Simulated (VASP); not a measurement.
Sb:

```
Sb
1.0
     3.33968    0.04862   -0.06374
    -1.62774    2.95489    0.06310
    -0.21179    0.11981   11.15061
Sb
4
Direct
  0.34664 0.72811 0.37257
  0.32563 0.66843 0.89366
  0.64616 0.26578 0.11656
  0.68157 0.33768 0.61721
```

```yaml
Program: VASP 6.6.1
Task: relaxation of cell and atoms
Functional: PBE
Potentials_or_basis: VASP PAW PBE potentials, release 64 (Sb)
Cutoff: 500 eV
k_mesh: 6 × 6 × 2
Occupations: gaussian, width 0.2 eV
Spin: no spin polarisation
```

At the start: pressure 0.4 GPa; volume 27.72 Å³/atom.

Q: How do energy, volume and symmetry change on relaxing?

A: Over 80 steps the energy falls by 112.7 meV/atom and the volume is 28.76 Å³/atom (+3.8 %); space group P1 (No. 1, to 0.1 Å) before, Cmcm (No. 63, to 0.1 Å).

The path:
| step | energy change (eV) | largest force (eV/Å) | pressure (GPa) | volume (Å³) |
| --- | --- | --- | --- | --- |
| 1 | 0.0000 | 0.6451 | 0.38 | 110.87 |
| 3 | -0.0907 | 0.3675 | -1.14 | 112.69 |
| 5 | -0.1238 | 0.2688 | 0.19 | 109.90 |
| 7 | -0.1452 | 0.2370 | 0.36 | 109.22 |
| 9 | -0.1547 | 0.1314 | -0.45 | 110.41 |
| 11 | -0.1599 | 0.0996 | 0.09 | 109.37 |
| 13 | -0.1637 | 0.0636 | 0.20 | 109.11 |
| 15 | -0.1649 | 0.0481 | -0.19 | 109.79 |
| 17 | -0.1661 | 0.0496 | 0.01 | 109.44 |
| 19 | -0.1678 | 0.0686 | 0.25 | 109.07 |
| 21 | -0.1701 | 0.0920 | -0.07 | 109.74 |
| 23 | -0.1709 | 0.1204 | -0.38 | 110.47 |
| 25 | -0.1728 | 0.1384 | -0.40 | 110.62 |
| 27 | -0.1827 | 0.2337 | -0.39 | 111.31 |
| 29 | -0.1888 | 0.3263 | -0.29 | 111.87 |
| 31 | -0.2004 | 0.4218 | 0.13 | 111.93 |
| 33 | -0.2092 | 0.6109 | 0.98 | 112.22 |
| 35 | -0.2646 | 0.6585 | 0.91 | 114.11 |
| 37 | -0.3063 | 0.4937 | 0.48 | 117.14 |
| 39 | -0.3281 | 0.2092 | -1.09 | 119.43 |
| 41 | -0.3543 | 0.2865 | -0.73 | 117.75 |
| 43 | -0.3618 | 0.3314 | -0.33 | 116.46 |
| 45 | -0.3840 | 0.2166 | 1.01 | 112.96 |
| 47 | -0.3966 | 0.1196 | 0.10 | 114.37 |
| 49 | -0.3989 | 0.1105 | 0.03 | 114.53 |
| 51 | -0.4006 | 0.1004 | -0.30 | 115.23 |
| 53 | -0.4050 | 0.0900 | 0.16 | 114.39 |
| 55 | -0.4069 | 0.0893 | 0.20 | 114.37 |
| 57 | -0.4092 | 0.0851 | -0.41 | 115.76 |
| 59 | -0.4133 | 0.0758 | -0.11 | 115.13 |
| 61 | -0.4161 | 0.0807 | 0.03 | 114.91 |
| 63 | -0.4279 | 0.0571 | 0.63 | 113.77 |
| 65 | -0.4292 | 0.0633 | 0.87 | 113.34 |
| 67 | -0.4327 | 0.0605 | 0.76 | 113.56 |
| 69 | -0.4422 | 0.1070 | 0.32 | 114.54 |
| 71 | -0.4428 | 0.1266 | 0.23 | 114.78 |
| 73 | -0.4472 | 0.0830 | -0.15 | 115.42 |
| 75 | -0.4489 | 0.0580 | -0.15 | 115.39 |
| 77 | -0.4501 | 0.0334 | 0.01 | 115.06 |
| 79 | -0.4505 | 0.0251 | 0.04 | 115.01 |
| 80 | -0.4508 | 0.0246 | 0.02 | 115.05 |

Final structure:
```yaml
crystal:
  lattice:
    - [3.28487, -0.00339, -0.00696]
    - [-1.64678, 2.84820, 0.01496]
    - [-0.00965, 0.00176, 12.30390]
  atoms:
    - { symbol: Sb, position: [0.49771, 0.97536, 0.37520] }
    - { symbol: Sb, position: [0.49702, 0.97338, 0.87529] }
    - { symbol: Sb, position: [0.50401, 0.02534, 0.12469] }
    - { symbol: Sb, position: [0.50126, 0.02592, 0.62482] }
```

Caveat: the highest band is partly filled, so the run has too few bands.

Run time: the PBE cell relaxation behind this (4 atoms in its input) needed 13 min (wall time) on 4 MPI ranks of Intel Xeon 6975P-C (Granite Rapids). Launch command: `mpirun -np 4 vasp_std > vasp.out`. The host was shared with other jobs, which can slow a run.
